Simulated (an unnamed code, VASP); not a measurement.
# SnSe in VASP and in the unnamed code

```xyz
2
Lattice="-0.0910 3.0367 2.9924 2.9934 0.0083 2.8931 2.9794 2.9234 0.0223" Properties=species:S:1:pos:R:3 pbc="T T T"
Sn    2.8885    5.9368    3.0045
Se    2.8895    2.9237    2.9547
```

Alike in both runs: task single point; functional PBEsol; dispersion D3(BJ); k mesh 4 × 4 × 4; no spin polarisation.

|  | VASP | unnamed code |
| --- | --- | --- |
| version | VASP 6.6.1 | unnamed code |
| potentials or method | VASP PAW PBE potentials, release 64 (Sn_d, Se), cutoff 500 eV | plane waves, PAW |
| occupations | gaussian, width 0.01 eV | fixed |
| valence electrons in the cell | 20 | 30 |

|  | VASP | unnamed code | unnamed code less VASP |
| --- | --- | --- | --- |
| pressure (GPa) | -3.7 | -3.7 | -0.02 |
| traceless stress, the component that is largest in VASP (GPa) | -2.05 | -2.04 | +0.009 |
| rms of the force components (eV/Å) | 0.010 | 0.010 | +0.0002 |

VASP's potentials were made for PBE, not for PBEsol. Atom by atom the forces differ by 0.001 eV/Å (rms over components). VASP's potentials hold 20 valence electrons a cell and the unnamed code's 30, so a difference there can come from the potentials and not from the codes. The unnamed code's warnings: stress scf threshold loose.

The k mesh is coarse, so the values compare programs but aren't converged.
